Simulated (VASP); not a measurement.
A run of VASP 6.6.1 is set up as follows.

The input INCAR:

```
SYSTEM = K2Bi6F19
PREC     = Accurate       ! precision mode
ENCUT    = 520            ! plane-wave cutoff, eV
EDIFF    = 1E-6           ! SCF threshold, eV
ISMEAR   = -1             ! smearing method
SIGMA    = 0.05           ! smearing width, eV
LREAL    = .FALSE.        ! projectors in reciprocal space
LASPH    = .TRUE.         ! aspherical terms in the spheres
NELM     = 120            ! most SCF steps
ALGO     = Normal         ! electronic algorithm
ISIF     = 2              ! what is computed and relaxed
LWAVE    = .FALSE.        ! write WAVECAR
LCHARG   = .TRUE.         ! write CHGCAR
GGA      = PE             ! functional
LELF     = .TRUE.         ! ELF
LVHAR    = .TRUE.       
NELECT   = 240.0        
NBANDS   = 140            ! bands
GGA_COMPAT= .FALSE.
```

Contents of KPOINTS:

```
Automatic mesh
0
G
  1 1 1
  0 0 0
```

POSCAR

```
K2Bi6F19
1.0
    0.0000000000      6.0877420000      6.0877420000
    6.0877420000      0.0000000000      6.0877420000
    6.0877420000      6.0877420000      0.0000000000
K Bi F
2 6 19
Direct
    0.2821900140      0.2249274033      0.2346190098
    0.7603065307      0.7076926059      0.7339913551
    0.7683144259      0.2295760891      0.2648436810
    0.2648026148      0.7384429235      0.7763716005
    0.2198269900      0.7684704772      0.2754469555
    0.7800839786      0.2053881390      0.7652344662
    0.2488525302      0.2570493296      0.7287841699
    0.7641174675      0.7518797610      0.2131907035
    0.0816312518      0.5151910183      0.5230757151
    0.5201435935      0.8418392238      0.1166113807
    0.5275026438      0.1332020969      0.8234415979
    0.5209895557      0.7905476283      0.5305004713
    0.2268985775      0.4786339500      0.7950731158
    0.5121110586      0.1410867938      0.5051790960
    0.8166985395      0.5294163255      0.1152561984
    0.5391325716      0.4605320002      0.8655918730
    0.4650492744      0.4696486809      0.2675540455
    0.1466060815      0.8163617972      0.5393789684
    0.7777514224      0.3160038648      0.4620842999
    0.1014251261      0.0882018325      0.1954829886
    0.9052781803      0.8957836912      0.8667417246
    0.1457847589      0.0896227205      0.6174538934
    0.0936143483      0.6397281619      0.1471974338
    0.9060995029      0.8729180704      0.3796974313
    0.9430261664      0.2985014805      0.8560152516
    0.6634397450      0.0839145286      0.1240114972
    0.3008422499      0.9092780213      0.8964818154
```

Potentials or basis: VASP PAW PBE potentials, release 64 (K_sv, Bi_d, F).

Command:

```bash
$ cat potpaw_PBE.64/K_sv/POTCAR potpaw_PBE.64/Bi_d/POTCAR potpaw_PBE.64/F/POTCAR > POTCAR
$ mpirun -np 1 vasp_gam > vasp.out
```

(1) What does it give for the largest force?

## Answers

(1) 1.663 eV/Å.

Caveat: the k points lie up to 0.89 Å⁻¹ apart, too coarse for converged energies, forces and pressures; the cell carries a net charge on a neutralising background, which shifts energy and pressure.

Cost: the PBE single point behind this (27 atoms in its input) needed 2 min of wall time on one MPI rank of Intel Xeon (Emerald Rapids). The host was shared with other jobs, which can slow a run.
